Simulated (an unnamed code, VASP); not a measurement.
Two plane-wave programs on SiHg2

```
Si Hg
1.0
     0.00000    3.29981    3.29981
     3.29981    0.00000    3.29981
     3.29981    3.29981    0.00000
Si Hg
1 2
Direct
  0.00000 0.00000 0.00000
  0.25000 0.25000 0.25000
  0.75000 0.75000 0.75000
```

Alike in both runs: task relaxation of cell and atoms; functional PBE; k mesh 12 × 12 × 12; occupations gaussian, width 0.1 eV; no spin polarisation.

|  | VASP | unnamed code |
| --- | --- | --- |
| version | VASP 6.6.1 | unnamed code |
| potentials or method | VASP PAW PBE potentials, release 64 (Si, Hg) | scalar-relativistic, plane waves, PAW |
| plane-wave cutoff (eV) | 600 | 420 |
| valence electrons in the cell | 28 | 44 |

```csv
,VASP,unnamed code,unnamed code less VASP
"gap on the k mesh at the Fermi level, each at its own relaxed structure (eV)",none,none,-
relaxed volume (Å³/atom),23.83,23.70,-0.126
relaxed length of the cell vector where the two differ most in proportion (Å),4.658,4.650,-0.0082
```

A gap of «none» marks a metal or a gap that the smearing closes. VASP's potentials hold 28 valence electrons a cell and the unnamed code's 44, so a difference there can come from the potentials and not from the codes.

Neither program's run includes spin-orbit coupling.

Wall times: PBE cell relaxation in the unnamed code, 26 s on one thread of Intel Xeon 6975P-C (Granite Rapids). The times give a sense of scale, and aren't a controlled comparison. The hosts were shared with other jobs. The unnamed code was a development build.
